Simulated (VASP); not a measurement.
Wanted: the native input for a VASP 6.6.1 run.

| Item | Value |
| --- | --- |
| Task | relaxation of cell and atoms |
| Functional | PBE |
| Potentials or basis | VASP PAW PBE potentials, release 64 (Te, Mo_sv, Pt) |
| Cutoff | 600 eV |
| k mesh | 6 × 6 × 8 |
| Occupations | gaussian, width 0.1 eV |
| Spin | no spin polarisation |
| Dipole correction | no |
| Further INCAR settings | ALGO = Fast; EDIFF = 1e-06; IBRION = 2; EDIFFG = -0.01; NSW = 100; ISIF = 3 |

The structure of Te2Mo2Pt lies in POSCAR:

```
Te2Mo2Pt
1.0
    7.0756100377      0.0000000000      0.0000000000
    0.0000000000      7.0756100377      0.0000000000
    0.0000000000      0.0000000000      3.9019770110
Te Mo Pt
4 4 2
Direct
    0.6628828116      0.1628828116      0.5000000000
    0.3371171884      0.8371171884      0.5000000000
    0.1628828116      0.3371171884      0.5000000000
    0.8371171884      0.6628828116      0.5000000000
    0.1281823495      0.6281823495      0.0000000000
    0.8718176505      0.3718176505      0.0000000000
    0.6281823495      0.8718176505      0.0000000000
    0.3718176505      0.1281823495      0.0000000000
    0.0000000000      0.0000000000      0.0000000000
    0.5000000000      0.5000000000      0.0000000000
```

The cell was generated, and may not be a known phase.

These files were run (other wordings do the same):

INCAR

```
SYSTEM = Te2Mo2Pt
ALGO     = Fast           ! electronic algorithm
EDIFF    = 1E-6           ! SCF threshold, eV
EDIFFG   = -0.01          ! ionic threshold
ENCUT    = 600            ! plane-wave cutoff, eV
GGA      = PE             ! functional
IBRION   = 2              ! ionic algorithm
ISIF     = 3              ! what is computed and relaxed
ISMEAR   = 0              ! smearing method
KPAR     = 4            
LASPH    = .True.         ! aspherical terms in the spheres
LCHARG   = .False.        ! write CHGCAR
LREAL    = .False.        ! projectors in reciprocal space
LWAVE    = .False.        ! write WAVECAR
NELM     = 80             ! most SCF steps
NSW      = 100            ! ionic steps
PREC     = Accurate       ! precision mode
SIGMA    = 0.1            ! smearing width, eV
```

KPOINTS

```
k-points
0
Gamma
  6 6 8
  0 0 0
```

Potentials or basis: VASP PAW PBE potentials, release 64 (Te, Mo_sv, Pt).

Command:

```bash
$ cat potpaw_PBE.64/Te/POTCAR potpaw_PBE.64/Mo_sv/POTCAR potpaw_PBE.64/Pt/POTCAR > POTCAR
$ mpirun -np 4 vasp_std > vasp.out
```

Results of the run:

```yaml
Relaxed_volume: 19.46 Å³/atom
Relaxed_cell: a = 7.081 Å, b = 7.081 Å, c = 3.881 Å, α = 90.00°, β = 90.00°, γ = 90.00°
Space_group_after_relaxing_to_0.1_Å: P4/mbm (No. 127)
Energy_gained_by_relaxing: 1.1 meV/atom
Ionic_steps: 7
Pressure_after_relaxing: 0.0 GPa
Largest_force_after_relaxing: 0.008 eV/Å
Band_gap_on_the_k_mesh: zero (bands 50 and 51 overlap by 0.45 eV)
```

Caveat: spin-orbit coupling is left out, which moves the levels of the heavy elements.

It took 29 min on 4 MPI ranks on Oxide Virtual Turin-like Processor, on a shared host, peak memory 0.77 GiB a rank.
